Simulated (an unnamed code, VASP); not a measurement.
Pd in VASP and in the unnamed code

File INCAR:

```
SYSTEM = Pd
ALGO = Normal
EDIFF = 1E-6
ENCUT = 520
GGA = CA
ISIF = 2
ISMEAR = -1
LASPH = .TRUE.
LCHARG = .FALSE.
LREAL = .FALSE.
LWAVE = .FALSE.
NBANDS = 28
NELM = 100
PREC = Accurate
SIGMA = 0.1
```

The input KPOINTS:

```
k-points
0
G
  15 15 4
  0 0 0
```

File POSCAR:

```
Pd
1.0
    2.8137017134      0.0000000000      0.0000000000
   -1.4068508567      2.4367371624      0.0000000000
    0.0000000000      0.0000000000      9.2784211224
Pd
4
Direct
    1.0000000000      1.0000000000      0.0000000000
    1.0000000000      0.0000000000      0.5000000000
    0.3333333333      0.6666666667      0.2500000000
    0.6666666667      0.3333333333      0.7500000000
```

Input for the unnamed code:

```yaml
crystal:
  lattice:
    - [2.8137017134, 0.0, 0.0]
    - [-1.4068508567, 2.4367371624, 0.0]
    - [0.0, 0.0, 9.2784211224]
  atoms:
    - { symbol: Pd, position: [1.0, 1.0, 0.0] }
    - { symbol: Pd, position: [1.0, 0.0, 0.5] }
    - { symbol: Pd, position: [0.3333333333, 0.6666666667, 0.25] }
    - { symbol: Pd, position: [0.6666666667, 0.3333333333, 0.75] }
hamiltonian:
  xc: lda
  pseudopotentials:
    kind: paw
    paw:
      Pd: "pseudopotentials/Pd.paw"
basis:
  ecutwfc: 420
  fft_grid_basis: typed
kpoints:
  mp_grid: { grid: [15, 15, 4], shift: [0, 0, 0] }
magnetization:
  spin_polarized: false
scf:
  occupations: { method: fermi_dirac, width: 0.1 }
  lower_state_search: "off"
output:
  stress: true
```

Alike in both runs: task single point; functional LDA; k mesh 15 × 15 × 4; occupations fermi-dirac, width 0.1 eV; no spin polarisation.

|  | VASP | unnamed code |
| --- | --- | --- |
| version | VASP 6.6.1 | unnamed code |
| potentials or method | VASP PAW LDA potentials, release 64 (Pd), cutoff 520 eV | plane waves (420 eV) with PAW, scalar-relativistic |
| valence electrons in the cell | 40 | 72 |

The unnamed code gave:

| Quantity | Value |
| --- | --- |
| pressure (GPa) | -18.7 |

**Question.** Estimate VASP's values.

**Answer.** Pressure (GPa): -18.5.

LDA's correlation is that of Perdew and Zunger in VASP and of Perdew and Wang (1992) in the unnamed code. VASP's potentials hold 40 valence electrons a cell and the unnamed code's 72, so a difference there can come from the potentials and not from the codes.

Cost of the runs:

- unnamed code: 1.9 s of wall time on 2 threads of an Intel Xeon 6975P-C (Granite Rapids).

Each time is that of a single run on a shared host, so it is rough. A time includes anything else that the run computed. The unnamed code was a development build.
